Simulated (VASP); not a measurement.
# ZnO (P6_3mc) in VASP: elastic constants with PBE

Aim: the elastic constants of ZnO with PBE.

Program: VASP 6.6.1. These are calculated values, not measurements. Logs are shortened: lines on timing, memory, paths and dates and some standing lists are left out, and cuts for length are marked.

**1. The cell of the first run**

It takes space group P6_3mc (No. 186, hexagonal). The conventional cell has a = 3.279 Å, b = 3.279 Å, c = 5.294 Å, α = 90.00°, β = 90.00°, γ = 120.00°. Zn (site symmetry 3m) has 4 O at 2.00 to 2.01 Å within 2.6 Å. O (site symmetry 3m) has 4 Zn at 2.00 to 2.01 Å within 2.6 Å.

**2. Elastic constants, PBE**

Input file INCAR:

```
SYSTEM = ZnO
ALGO = Normal
EDIFF = 1E-8
ENCUT = 600
GGA = PE
IBRION = 6
ISIF = 3
ISMEAR = 0
KPAR = 4
LASPH = .TRUE.
LCHARG = .FALSE.
LREAL = .FALSE.
LWAVE = .FALSE.
NELM = 80
NFREE = 2
NSW = 1
POTIM = 0.015
PREC = Accurate
SIGMA = 0.01
```

Input file KPOINTS:

```
k-points
0
G
  12 12 6
  0 0 0
```

Input file POSCAR:

```
ZnO
1.0
    3.2794520250      0.0000000000      0.0000000000
   -1.6397260125      2.8400887641      0.0000000000
    0.0000000000      0.0000000000      5.2937909194
Zn O
2 2
Direct
    0.3333333333      0.6666666667      0.4999737318
    0.6666666667      0.3333333333     -0.0000262682
    0.6666666667      0.3333333333      0.3790362682
    0.3333333333      0.6666666667      0.8790362682
```

Potentials or basis: VASP PAW PBE potentials, release 64 (Zn, O).

The run is started by

```
$ cat potpaw_PBE.64/Zn/POTCAR potpaw_PBE.64/O/POTCAR > POTCAR
$ mpirun -np 4 vasp_std > vasp.out
```

OUTCAR:

```text
SYSTEM = ZnO
   EDIFF = 1E-8
   ENCUT = 600
   GGA = PE
   IBRION = 6
   ISIF = 3
   ISMEAR = 0
   LASPH = .TRUE.
   LREAL = .FALSE.
   NELM = 80
   NFREE = 2
   NSW = 1
   POTIM = 0.015
   PREC = Accurate

 ion  position               nearest neighbor table
   1  0.333  0.667  0.500-   3 2.00   3 2.00   3 2.00   4 2.01
   2  0.667  0.333  1.000-   4 2.00   4 2.00   4 2.00   3 2.01
   3  0.667  0.333  0.379-   1 2.00   1 2.00   1 2.00   2 2.01
   4  0.333  0.667  0.879-   2 2.00   2 2.00   2 2.00   1 2.01

  LATTYP: Found a hexagonal cell.
 ALAT       =     3.2794520250
 C/A-ratio  =     1.6142303284

  Lattice vectors:

 A1 = (   3.2794520250,   0.0000000000,   0.0000000000)
 A2 = (  -1.6397260125,   2.8400887641,   0.0000000000)
 A3 = (   0.0000000000,   0.0000000000,   5.2937909194)

Analysis of symmetry for initial positions (statically):
=====================================================================
 Subroutine PRICEL returns:
 Original cell was already a primitive cell.

 Routine SETGRP: Setting up the symmetry group for a
 hexagonal supercell.

 Subroutine GETGRP returns: Found 12 space group operations
 (whereof  6 operations were pure point group operations)
 out of a pool of 24 trial point group operations.

The static configuration has the point symmetry C_3v.
 The point group associated with its full space group is C_6v.

Analysis of symmetry for dynamics (positions and initial velocities):
=====================================================================
 Subroutine PRICEL returns:
 Original cell was already a primitive cell.

 Routine SETGRP: Setting up the symmetry group for a
 hexagonal supercell.

 Subroutine GETGRP returns: Found 12 space group operations
 (whereof  6 operations were pure point group operations)
 out of a pool of 24 trial point group operations.

The dynamic configuration has the point symmetry C_3v.
 The point group associated with its full space group is C_6v.

 Subroutine INISYM returns: Found 12 space group operations
 (whereof  6 operations are pure point group operations),
 and found     1 'primitive' translations

----------------------------------------------------------------------------------------

                                     Primitive cell

  volume of cell :      49.3060

  direct lattice vectors                    reciprocal lattice vectors
     3.279452025  0.000000000  0.000000000     0.304928992  0.176050836  0.000000000
    -1.639726012  2.840088764  0.000000000     0.000000000  0.352101671  0.000000000
     0.000000000  0.000000000  5.293790919     0.000000000  0.000000000  0.188900547

  length of vectors
     3.279452025  3.279452025  5.293790919     0.352101671  0.352101671  0.188900547

  position of ions in fractional coordinates (direct lattice)
     0.333333333  0.666666667  0.499973732
     0.666666667  0.333333333  0.999973732
     0.666666667  0.333333333  0.379036268
     0.333333333  0.666666667  0.879036268

  ion indices of the primitive-cell ions
[... 118 lines left out ...]

 number of electron      36.0000014 magnetization

 Free energy of the ion-electron system (eV)
  ---------------------------------------------------
  ext. energy  EPLUGINS =         0.00000000
  ---------------------------------------------------
  free energy    TOTEN  =       -17.86478896 eV

  energy without entropy =      -17.86478896  energy(sigma->0) =      -17.86478896

------------------------ aborting loop because EDIFF is reached ----------------------------------------

  FORCE on cell =-STRESS in cart. coord.  units (eV):
  Direction    XX          YY          ZZ          XY          YZ          ZX
  --------------------------------------------------------------------------------------
  -------------------------------------------------------------------------------------
  Total        0.2227057      0.2227057      0.2135022      0.0000000      0.0000000     -0.0000000
  in kB        7.2367235      7.2367235      6.9376606      0.0000000      0.0000000     -0.0000000
  external PRESSURE =       7.1370359 kB  Pullay stress =       0.0000000 kB
[... 95 lines left out ...]
  FREE ENERGIE OF THE ION-ELECTRON SYSTEM (eV)
  ---------------------------------------------------
  free  energy   TOTEN  =       -17.8525417478 eV

  energy  without entropy=      -17.8525417478  energy(sigma->0) =      -17.85254175

[... ionic steps 4 to 18 ...]

--------------------------------------- Ionic step       19  -------------------------------------------

 number of electron      36.0000015 magnetization

------------------------ aborting loop because EDIFF is reached ----------------------------------------
[... 71 lines left out ...]
--------------------------------------- Ionic step       21  -------------------------------------------

 number of electron      36.0000014 magnetization

 Free energy of the ion-electron system (eV)
  ---------------------------------------------------
  ext. energy  EPLUGINS =         0.00000000
  ---------------------------------------------------
  free energy    TOTEN  =       -17.86357943 eV

  energy without entropy =      -17.86357943  energy(sigma->0) =      -17.86357943

 E-fermi :   0.9586     XC(G=0): -10.7251

 val. band max:        0.8912947042   @ k =   0.0000   0.0000   0.0000
 cond. band min:       1.6195302799   @ k =   0.0000   0.0000   0.0000
 fundamental gap:      0.7282355757
 Fermi energy:         0.9585955856

 k-point     1 :       0.0000    0.0000    0.0000
  band No.  band energies     occupation
      1     -16.9248      2.00000
      2     -16.2565      2.00000
      3      -4.6373      2.00000
      4      -4.6373      2.00000
      5      -4.6212      2.00000
      6      -4.4958      2.00000
[... 589 lines left out ...]
     21       9.0493      0.00000
     22       9.6376      0.00000

 [... further k-points ...]

------------------------ aborting loop because EDIFF is reached ----------------------------------------

  FORCE on cell =-STRESS in cart. coord.  units (eV):
  Direction    XX          YY          ZZ          XY          YZ          ZX
  --------------------------------------------------------------------------------------
  -------------------------------------------------------------------------------------
  Total        0.1633160      0.1633160      0.3356493      0.0000000      0.0000000      0.0000000
  in kB        5.3068824      5.3068824     10.9067754      0.0000000      0.0000000      0.0000000
  external PRESSURE =       7.1735134 kB  Pullay stress =       0.0000000 kB
[... 19 lines left out ...]
  FREE ENERGIE OF THE ION-ELECTRON SYSTEM (eV)
  ---------------------------------------------------
  free  energy   TOTEN  =       -17.8635794262 eV

  energy  without entropy=      -17.8635794262  energy(sigma->0) =      -17.86357943

 INTERNAL STRAIN TENSORS FROM STRAINED CELLS
 ============================================

 INTERNAL STRAIN TENSOR FOR ION    1 for displacements in x,y,z  (eV/Angst):
          X           Y           Z          XY          YZ          ZX
  --------------------------------------------------------------------------------
  x    -0.00000     0.00000     0.00000    -6.27431     0.00000    -3.93978
  y    -6.28486     6.29119    -0.00000     0.00008    -3.93912    -0.00004
  z    -3.96847    -3.97264     7.82828    -0.00140     0.00048    -0.00009

 INTERNAL STRAIN TENSORS FROM DISPLACED ATOMS
 ============================================

 INTERNAL STRAIN TENSOR FOR ION    1 for displacements in x,y,z  (eV/Angst):
          X           Y           Z          XY          YZ          ZX
  --------------------------------------------------------------------------------
  x     0.00000     0.00000     0.00000    -6.26404     0.00000    -3.93578
  y    -6.26404     6.26404     0.00000     0.00000    -3.93579     0.00000
  z    -3.94909    -3.94909     7.79992     0.00000     0.00000     0.00000

 INTERNAL STRAIN TENSOR FOR ION    4 for displacements in x,y,z  (eV/Angst):
          X           Y           Z          XY          YZ          ZX
  --------------------------------------------------------------------------------
  x     0.00000     0.00000     0.00000    -7.25304    -0.00000     3.94298
  y    -7.25304     7.25304     0.00000    -0.00000     3.94299     0.00000
  z     3.98720     3.98720    -7.72658     0.00000     0.00000     0.00000

 Eigenvectors and eigenvalues of the dynamical matrix
 ----------------------------------------------------

   1 f  =   15.422584 THz    96.902955 2PiTHz  514.442037 cm-1    63.782655 meV
             X         Y         Z           dx          dy          dz
     -0.000000  1.893393  2.646756     0.000000   -0.000000   -0.082637
      1.639726  0.946696  5.293652    -0.000000    0.000000    0.082637
      1.639726  0.946696  2.006539    -0.000000    0.000000   -0.702261
     -0.000000  1.893393  4.653434     0.000000   -0.000000    0.702261
[... 71 lines left out ...]
  12 f/i=    0.009886 THz     0.062114 2PiTHz    0.329752 cm-1     0.040884 meV
             X         Y         Z           dx          dy          dz
     -0.000000  1.893393  2.646756    -0.000000   -0.000000    0.633512
      1.639726  0.946696  5.293652    -0.000000   -0.000000    0.633512
      1.639726  0.946696  2.006539    -0.000000   -0.000000    0.314107
     -0.000000  1.893393  4.653434    -0.000000   -0.000000    0.314107

--------------------------------------------------------------------------------------------------------

 ELASTIC MODULI CONTR FROM IONIC RELAXATION (kBar)
 Direction    XX          YY          ZZ          XY          YZ          ZX
 --------------------------------------------------------------------------------
 XX        -597.2777    251.2946    338.4429     -0.0000     -0.0000     -0.0000
 YY         251.2946   -597.2777    338.4429      0.0000     -0.0000      0.0000
 ZZ         338.4429    338.4429   -662.1342     -0.0000     -0.0000      0.0000
 XY          -0.0000      0.0000     -0.0000   -424.2861     -0.0000     -0.0000
 YZ           0.0000      0.0000     -0.0000     -0.0000   -152.6904      0.0000
 ZX          -0.0000      0.0000      0.0000     -0.0000      0.0000   -152.6895
 --------------------------------------------------------------------------------

 TOTAL ELASTIC MODULI (kBar)
 Direction    XX          YY          ZZ          XY          YZ          ZX
 --------------------------------------------------------------------------------
 XX        1883.0741   1099.1778    953.1527     -0.0000     -0.0000     -0.0000
 YY        1099.1778   1883.0741    953.1527      0.0000     -0.0000      0.0000
 ZZ         953.1527    953.1527   2019.2237     -0.0000     -0.0000      0.0000
 XY          -0.0000      0.0000     -0.0000    391.9481     -0.0000     -0.0000
 YZ           0.0000      0.0000     -0.0000     -0.0000    358.0892      0.0000
 ZX          -0.0000      0.0000      0.0000     -0.0000      0.0000    358.0900
 --------------------------------------------------------------------------------
```

Run time: 27 min. Hardware: 4 MPI ranks of Oxide Virtual Turin-like, shared host; peak memory 0.86 GiB.

What came out:

```yaml
Voigt_bulk_modulus: 132 GPa
Highest_phonon_frequency_at_Γ_LO-TO_splitting_left_out: 514 cm⁻¹
```

Phonon frequencies in cm⁻¹ (negative: imaginary):
| q point | frequencies |
| --- | --- |
| (0.000, 0.000, 0.000) | 0 0 0 90 90 248 353 374 374 404 404 514 |

Elastic tensor in Voigt notation (GPa, in the Cartesian axes of the cell as first typed):
```
189 111  96   0   0   0
111 189  96   0   0   0
 96  96 203   0   0   0
  0   0   0  36   0   0
  0   0   0   0  36   0
  0   0   0   0   0  39
```

Clamped-ion elastic tensor (GPa):
```
249  86  62   0   0   0
 86 249  62   0   0   0
 62  62 269   0   0   0
  0   0   0  51   0   0
  0   0   0   0  51   0
  0   0   0   0   0  82
```

Pressure term: the cell is under a pressure of 0.71 GPa, the mean of the first three numbers on OUTCAR's first "in kB" line. VASP's IBRION = 6 tables leave the pressure out of the nine constants of the upper-left block (C11, C12, …, C33). This is a convention, and it matters only for a stressed cell: the moduli and the test of stability need the slopes of stress against strain, which include it. So 0.71 GPa was added to those nine, and the others, such as C44, are unchanged. That makes C11 189 GPa in place of 188, and the Voigt bulk modulus 132 GPa in place of 131. The table in the OUTCAR excerpt is as VASP printed it.
